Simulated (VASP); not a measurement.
# Si3P4 (I-43d) in VASP: relaxation of cell and atoms with PBE

Aim: the relaxation of cell and atoms of Si3P4 with PBE.

Program: VASP 6.6.1. These are calculated values, not measurements. Logs are shortened: lines on timing, memory, paths and dates and some standing lists are left out, and cuts for length are marked.

## Step 1: The cell of the first run

It takes space group I-43d (No. 220, cubic). The conventional cell has a = 8.096 Å, b = 8.096 Å, c = 8.096 Å, α = 90.00°, β = 90.00°, γ = 90.00°. Si (site symmetry -4) has 4 P at 2.28 Å within 3.0 Å. P (site symmetry 3) has 3 Si at 2.28 Å within 3.0 Å.

The cell was generated, and may not be a known phase.

## Step 2: Relaxation of cell and atoms, PBE

INCAR reads:

```
SYSTEM = Si3P4
  PREC = Accurate
  ENCUT = 500
  EDIFF = 1E-7
  ISMEAR = 0
  SIGMA = 0.1
  LREAL = .False.
  LASPH = .True.
  NELM = 120
  ALGO = Normal
  ISIF = 3
  LWAVE = .False.
  LCHARG = .False.
  GGA = PE
  IBRION = 2
  NSW = 100
  EDIFFG = -0.01
  GGA_COMPAT = .False.
  NELMIN = 4
```

KPOINTS reads:

```
regular mesh
0
Gamma
  8 8 8
  0 0 0
```

POSCAR reads:

```
Si3P4
1.0
   -4.0481582912      4.0481582912      4.0481582912
    4.0481582912     -4.0481582912      4.0481582912
    4.0481582912      4.0481582912     -4.0481582912
Si P
6 8
Direct
    0.2500000000      0.1250000000      0.8750000000
    0.8750000000      0.2500000000      0.1250000000
    0.7500000000      0.3750000000      0.6250000000
    0.6250000000      0.7500000000      0.3750000000
    0.1250000000      0.8750000000      0.2500000000
    0.3750000000      0.6250000000      0.7500000000
    0.4913044646      0.4913044646      0.4913044646
    0.5086955354      0.5000000000      0.0000000000
    0.5000000000      0.0000000000      0.0086955354
    0.0000000000      0.5086955354      0.5000000000
    0.0086955354      0.5000000000      0.0000000000
    0.9913044646      0.9913044646      0.9913044646
    0.0000000000      0.0086955354      0.5000000000
    0.5000000000      0.0000000000      0.5086955354
```

Potentials or basis: VASP PAW PBE potentials, release 64 (Si, P).

Command:

```bash
$ cat potpaw_PBE.64/Si/POTCAR potpaw_PBE.64/P/POTCAR > POTCAR
$ mpirun -np 1 vasp_std > vasp.out
```

OUTCAR:

```text
SYSTEM = Si3P4
   PREC = Accurate
   ENCUT = 500
   EDIFF = 1E-7
   ISMEAR = 0
   LREAL = .False.
   LASPH = .True.
   NELM = 120
   ISIF = 3
   GGA = PE
   IBRION = 2
   NSW = 100
   EDIFFG = -0.01
   NELMIN = 4

 ion  position               nearest neighbor table
   1  0.250  0.125  0.875-  12 2.28   9 2.28   8 2.28  13 2.28
   2  0.875  0.250  0.125-  10 2.28   9 2.28  11 2.28  12 2.28
   3  0.750  0.375  0.625-  11 2.28  10 2.28   7 2.28  14 2.28
   4  0.625  0.750  0.375-   7 2.28   8 2.28  13 2.28  14 2.28
   5  0.125  0.875  0.250-  12 2.28  14 2.28  13 2.28  11 2.28
   6  0.375  0.625  0.750-   7 2.28   9 2.28   8 2.28  10 2.28
   7  0.491  0.491  0.491-   4 2.28   6 2.28   3 2.28
   8  0.509  0.500  0.000-   1 2.28   4 2.28   6 2.28
   9  0.500  0.000  0.009-   6 2.28   2 2.28   1 2.28
  10  0.000  0.509  0.500-   2 2.28   3 2.28   6 2.28
  11  0.009  0.500  0.000-   3 2.28   2 2.28   5 2.28
  12  0.991  0.991  0.991-   1 2.28   5 2.28   2 2.28
  13  0.000  0.009  0.500-   1 2.28   4 2.28   5 2.28
  14  0.500  0.000  0.509-   5 2.28   4 2.28   3 2.28

  LATTYP: Found a body centered cubic cell.
 ALAT       =     8.0963165824

  Lattice vectors:

 A1 = (  -4.0481582912,   4.0481582912,   4.0481582912)
 A2 = (   4.0481582912,  -4.0481582912,   4.0481582912)
 A3 = (   4.0481582912,   4.0481582912,  -4.0481582912)

Analysis of symmetry for initial positions (statically):
=====================================================================
 Subroutine PRICEL returns:
 Original cell was already a primitive cell.

 Routine SETGRP: Setting up the symmetry group for a
 body centered cubic supercell.

 Subroutine GETGRP returns: Found 24 space group operations
 (whereof  3 operations were pure point group operations)
 out of a pool of 48 trial point group operations.

The static configuration has the point symmetry C_3 .
 The point group associated with its full space group is T_d .

Analysis of symmetry for dynamics (positions and initial velocities):
=====================================================================
 Subroutine PRICEL returns:
 Original cell was already a primitive cell.

 Routine SETGRP: Setting up the symmetry group for a
 body centered cubic supercell.

 Subroutine GETGRP returns: Found 24 space group operations
 (whereof  3 operations were pure point group operations)
 out of a pool of 48 trial point group operations.

The dynamic configuration has the point symmetry C_3 .
 The point group associated with its full space group is T_d .

 Subroutine INISYM returns: Found 24 space group operations
 (whereof  3 operations are pure point group operations),
 and found     1 'primitive' translations

----------------------------------------------------------------------------------------

                                     Primitive cell

  volume of cell :     265.3582

  direct lattice vectors                    reciprocal lattice vectors
    -4.048158291  4.048158291  4.048158291     0.000000000  0.123512957  0.123512957
     4.048158291 -4.048158291  4.048158291     0.123512957  0.000000000  0.123512957
     4.048158291  4.048158291 -4.048158291     0.123512957  0.123512957  0.000000000

  length of vectors
     7.011615837  7.011615837  7.011615837     0.174673699  0.174673699  0.174673699

  position of ions in fractional coordinates (direct lattice)
     0.250000000  0.125000000  0.875000000
     0.875000000  0.250000000  0.125000000
     0.750000000  0.375000000  0.625000000
     0.625000000  0.750000000  0.375000000
     0.125000000  0.875000000  0.250000000
     0.375000000  0.625000000  0.750000000
     0.491304465  0.491304465  0.491304465
     0.508695535  0.500000000  0.000000000
     0.500000000  0.000000000  0.008695535
     0.000000000  0.508695535  0.500000000
     0.008695535  0.500000000  0.000000000
     0.991304465  0.991304465  0.991304465
     0.000000000  0.008695535  0.500000000
     0.500000000  0.000000000  0.508695535

  ion indices of the primitive-cell ions
   primitive index   ion index
                 1           1
                 2           2
                 3           3
                 4           4
                 5           5
                 6           6
                 7           7
                 8           8
                 9           9
                10          10
                11          11
                12          12
                13          13
                14          14

----------------------------------------------------------------------------------------

 KPOINTS: regular mesh

Automatic generation of k-mesh.
 Grid dimensions read from file:
 generate k-points for:    8    8    8

 Generating k-lattice:

  Cartesian coordinates                     Fractional coordinates (reciprocal lattice)
     0.000000000  0.015439120  0.015439120     0.125000000  0.000000000  0.000000000
     0.015439120  0.000000000  0.015439120     0.000000000  0.125000000  0.000000000
     0.015439120  0.015439120  0.000000000     0.000000000  0.000000000  0.125000000

  Length of vectors
     0.021834212  0.021834212  0.021834212

  Shift w.r.t. Gamma in fractional coordinates (k-lattice)
     0.000000000  0.000000000  0.000000000

 Subroutine IBZKPT returns following result:
 ===========================================

 Found     29 irreducible k-points:

 Following reciprocal coordinates:
            Coordinates               Weight
  0.000000  0.000000  0.000000      1.000000
  0.125000  0.000000  0.000000     12.000000
  0.250000  0.000000  0.000000     12.000000
  0.375000  0.000000  0.000000     12.000000
  0.500000  0.000000  0.000000      6.000000
  0.125000  0.125000  0.000000     24.000000
[... 16 lines left out ...]
 -0.250000  0.250000  0.250000      6.000000
 -0.375000  0.375000  0.250000     24.000000
 [... further k-points ...]
   k-points           NKPTS =     29   k-points in BZ     NKDIM =     29   number of bands    NBANDS=     40
   number of dos      NEDOS =    301   number of ions     NIONS =     14
   total plane-waves  NPLWV = 157464
   dimension x,y,z NGX =    54 NGY =   54 NGZ =   54
   dimension x,y,z NGXF=   108 NGYF=  108 NGZF=  108
   ions per type =               6   8
   NGX,Y,Z   is equivalent  to a cutoff of  12.80, 12.80, 12.80 a.u.
   NGXF,Y,Z  is equivalent  to a cutoff of  25.61, 25.61, 25.61 a.u.
 SYSTEM =  Si3P4
   PREC   = accura    normal or accurate (medium, high low for compatibility)
   ISTART =      0    job   : 0-new  1-cont  2-samecut
   ICHARG =      2    charge: 1-file 2-atom 10-const
   ISPIN  =      1    spin polarized calculation?
   LNONCOLLINEAR =      F non collinear calculations
   LSORBIT =      F    spin-orbit coupling
   LASPH  =      T    aspherical Exc in radial PAW
   ENCUT  =  500.0 eV  36.75 Ry    6.06 a.u.  12.78 12.78 12.78*2*pi/ulx,y,z
   NELM   =    120;   NELMIN=  4; NELMDL= -5     # of ELM steps
   EDIFF  = 0.1E-06   stopping-criterion for ELM
   LREAL  =      F    real-space projection
   EDIFFG = -.1E-01   stopping-criterion for IOM
   NSW    =    100    number of steps for IOM
   IBRION =      2    ionic relax: 0-MD 1-quasi-New 2-CG
   NFREE  =      1    steps in history (QN), initial steepest desc. (CG)
   ISIF   =      3    stress and relaxation
   ISYM   =      2    0-nonsym 1-usesym 2-fastsym
   POTIM  = 0.5000    time-step for ionic-motion
   TEBEG  =    0.0;   TEEND  =   0.0 temperature during run
   PSTRESS=    0.0 pullay stress
   NELECT =      64.0000    total number of electrons
   NUPDOWN=      -1.0000    fix difference up-down
   EMIN   =  10.00;   EMAX   =-10.00  energy-range for DOS
   EFERMI =   0.00;   METHOD = LEGACY
   ISMEAR =     0;   SIGMA  =   0.10  broadening in eV -4-tet -1-fermi 0-gaus
   EFERMI_NEDOS =   21; number of points for ismear=-14 and -15
   IALGO  =     38    algorithm
   IMIX   =      4    mixing-type and parameters
     AMIX     =   0.40;   BMIX     =  1.00
     AMIX_MAG =   1.60;   BMIX_MAG =  1.00
  volume/ion in A,a.u.               =      18.95       127.91
  Fermi-wavevector in a.u.,A,eV,Ry     =   1.019039  1.925704 14.128832  1.038440
  Thomas-Fermi vector in A             =   2.152530
   LORBIT       =      0    0 simple, 1 ext, 2 COOP (PROOUT), +10 PAW based schemes
   GGA     = PE    functional components
   LHFCALC =     F    Hartree Fock is set to
   AEXX    =    0.0000 exact exchange contribution
   IVDW    =     0    specifies the selected vdW correction
   LEPSILON=     F    determine dielectric tensor
   LRPA    =     F    only Hartree local field effects (RPA)
 conjugate gradient relaxation of ions
 non-spin polarized calculation
 Gauss-broadening in eV      SIGMA  =   0.10
  energy-cutoff  :      500.00
  volume of cell :      265.36
 maximum number of plane-waves:      6764
 NGX is ok and might be reduce to    54

--------------------------------------- Ionic step        1  -------------------------------------------

 number of electron      63.9999993 magnetization

 Free energy of the ion-electron system (eV)
  ---------------------------------------------------
  ext. energy  EPLUGINS =         0.00000000
  ---------------------------------------------------
  free energy    TOTEN  =       -74.96727101 eV

  energy without entropy =      -74.94825737  energy(sigma->0) =      -74.95776419

------------------------ aborting loop because EDIFF is reached ----------------------------------------

  FORCE on cell =-STRESS in cart. coord.  units (eV):
  Direction    XX          YY          ZZ          XY          YZ          ZX
  --------------------------------------------------------------------------------------
  -------------------------------------------------------------------------------------
  Total       -0.6173943     -0.6173943     -0.6173943     -0.0000000     -0.0000000     -0.0000000
  in kB       -3.7276985     -3.7276985     -3.7276985     -0.0000000     -0.0000000     -0.0000000
  external PRESSURE =      -3.7276985 kB  Pullay stress =       0.0000000 kB
[... 273 lines left out ...]
  energy  without entropy=      -74.9496084821  energy(sigma->0) =      -74.95938649

--------------------------------------- Ionic step        7  -------------------------------------------

 number of electron      63.9999992 magnetization

 Free energy of the ion-electron system (eV)
  ---------------------------------------------------
  ext. energy  EPLUGINS =         0.00000000
  ---------------------------------------------------
  free energy    TOTEN  =       -74.96942226 eV

  energy without entropy =      -74.94954769  energy(sigma->0) =      -74.95948497

 E-fermi :   6.3474     XC(G=0):  -9.8445

 val. band max:        6.3118250216   @ k =  -0.2500   0.2500   0.2500
 cond. band min:       6.3510788914   @ k =   0.1250   0.1250   0.0000
 fundamental gap:      0.0392538698
 Fermi energy:         6.3474035927

 k-point     1 :       0.0000    0.0000    0.0000
  band No.  band energies     occupation
      1      -7.5387      2.00000
      2      -5.3309      2.00000
      3      -5.3309      2.00000
      4      -5.3309      2.00000
      5      -4.3814      2.00000
      6      -4.3814      2.00000
[... 1021 lines left out ...]
     39       9.2462      0.00000
     40       9.3175      0.00000

 [... further k-points ...]

------------------------ aborting loop because EDIFF is reached ----------------------------------------

  FORCE on cell =-STRESS in cart. coord.  units (eV):
  Direction    XX          YY          ZZ          XY          YZ          ZX
  --------------------------------------------------------------------------------------
  -------------------------------------------------------------------------------------
  Total       -0.0149322     -0.0149322     -0.0149322     -0.0000000     -0.0000000      0.0000000
  in kB       -0.0907387     -0.0907387     -0.0907387     -0.0000000     -0.0000000      0.0000000
  external PRESSURE =      -0.0907387 kB  Pullay stress =       0.0000000 kB
[... 29 lines left out ...]
  FREE ENERGIE OF THE ION-ELECTRON SYSTEM (eV)
  ---------------------------------------------------
  free  energy   TOTEN  =       -74.9694222614 eV

  energy  without entropy=      -74.9495476881  energy(sigma->0) =      -74.95948497

 reached required accuracy - stopping structural energy minimisation
```

Wall time 30 min (1 thread of AMD EPYC 9755, shared host); peak memory 0.51 GiB.

What came out:

| Item | Value |
| --- | --- |
| Free energy | -74.9694 eV |
| Relaxed volume | 18.83 Å³/atom |
| Relaxed cell | a = 6.997 Å, b = 6.997 Å, c = 6.997 Å, α = 109.47°, β = 109.47°, γ = 109.47° |
| Space group after relaxing (to 0.1 Å) | I-43d (No. 220) |
| Energy gained by relaxing | 0.2 meV/atom |
| Ionic steps | 7 |
| Pressure after relaxing | 0.0 GPa |
| Band gap on the k mesh | zero (bands 32 and 33 overlap by 0.18 eV) |

The path:
| step | energy change (eV) | largest force (eV/Å) | pressure (GPa) | volume (Å³) |
| --- | --- | --- | --- | --- |
| 1 | 0.0000 | 0.0042 | -0.37 | 265.36 |
| 2 | -0.0011 | 0.0293 | 0.18 | 263.67 |
| 3 | -0.0014 | 0.0215 | 0.01 | 264.18 |
| 4 | -0.0014 | 0.0211 | 0.00 | 264.21 |
| 5 | -0.0015 | 0.0189 | 0.00 | 264.15 |
| 6 | -0.0019 | 0.0122 | 0.00 | 263.99 |
| 7 | -0.0022 | 0.0014 | -0.01 | 263.66 |

Final structure:
```yaml
crystal:
  lattice:
    - [-4.03950, 4.03950, 4.03950]
    - [4.03950, -4.03950, 4.03950]
    - [4.03950, 4.03950, -4.03950]
  atoms:
    - { symbol: Si, position: [0.25000, 0.12500, 0.87500] }
    - { symbol: Si, position: [0.87500, 0.25000, 0.12500] }
    - { symbol: Si, position: [0.75000, 0.37500, 0.62500] }
    - { symbol: Si, position: [0.62500, 0.75000, 0.37500] }
    - { symbol: Si, position: [0.12500, 0.87500, 0.25000] }
    - { symbol: Si, position: [0.37500, 0.62500, 0.75000] }
    - { symbol: P, position: [0.48991, 0.48991, 0.48991] }
    - { symbol: P, position: [0.51009, 0.50000, 0.00000] }
    - { symbol: P, position: [0.50000, 0.00000, 0.01009] }
    - { symbol: P, position: [0.00000, 0.51009, 0.50000] }
    - { symbol: P, position: [0.01009, 0.50000, 0.00000] }
    - { symbol: P, position: [0.98991, 0.98991, 0.98991] }
    - { symbol: P, position: [0.00000, 0.01009, 0.50000] }
    - { symbol: P, position: [0.50000, 0.00000, 0.51009] }
```

Levels at points of the mesh, in eV from the Fermi level:
| k point | band 29 | band 30 | band 31 | band 32 | band 33 | band 34 | band 35 | band 36 |
| --- | --- | --- | --- | --- | --- | --- | --- | --- |
| (0.00, 0.00, 0.00) | -0.99 | 0.01 | 0.01 | 0.11 | 0.11 | 0.11 | 0.42 | 0.42 |
| (0.50, 0.00, 0.00) | -1.16 | -1.16 | -0.20 | -0.20 | 1.27 | 1.27 | 1.71 | 1.71 |
| (0.50, 0.50, 0.50) | -2.11 | -2.11 | -1.15 | -1.15 | 1.32 | 1.32 | 1.32 | 1.32 |

Caveat: semilocal functionals underestimate gaps, and a narrow one can read as zero.

The gap in the log of VASP goes by the Fermi energy; the results here count the filled bands.